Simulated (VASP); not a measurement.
## Co: single point with PBE

Crystal: Co.

```xyz
1
Lattice="0.0000 1.7055 1.7055 1.7055 0.0000 1.7055 1.7055 1.7055 0.0000" Properties=species:S:1:pos:R:3 pbc="T T T"
Co    0.0000    0.0000    0.0000
```

This isn't the form of Co at room conditions, which is hcp.

```
Program                : VASP 6.6.1
Task                   : single point
Functional             : PBE
Potentials or basis    : VASP PAW PBE potentials, release 64 (Co)
Cutoff                 : 600 eV
k mesh                 : 18 × 18 × 18
Occupations            : fermi-dirac, width 0.1 eV
Spin                   : no spin polarisation
Dipole correction      : no
Further INCAR settings : ALGO = Normal; EDIFF = 1e-06; NBANDS = 10
```

The pressure is 10.2 GPa and the band gap on the k mesh is zero (an odd number of electrons rules out a gap without spin polarisation).

Levels at points of the mesh, in eV from the Fermi level:
| k point | band 1 | band 2 | band 3 | band 4 | band 5 | band 6 | band 7 | band 8 |
| --- | --- | --- | --- | --- | --- | --- | --- | --- |
| (0.00, 0.00, 0.00) | -9.35 | -2.02 | -2.02 | -2.02 | -0.60 | -0.60 | 23.82 | 29.10 |
| (0.50, 0.00, 0.00) | -5.08 | -2.10 | -2.10 | -0.17 | 0.37 | 0.37 | 7.55 | 22.39 |
| (0.50, 0.50, 0.00) | -5.09 | -4.38 | 0.35 | 0.61 | 0.61 | 2.89 | 11.11 | 16.11 |

Run time: 28 s on 1 thread of Intel Xeon 8259CL (shared host), peak memory 0.14 GiB.

Caveat: the cell stands under pressure; the run has no spin polarisation. Spin polarisation is off, so any magnetic state and its effect on volume and gap are missing.
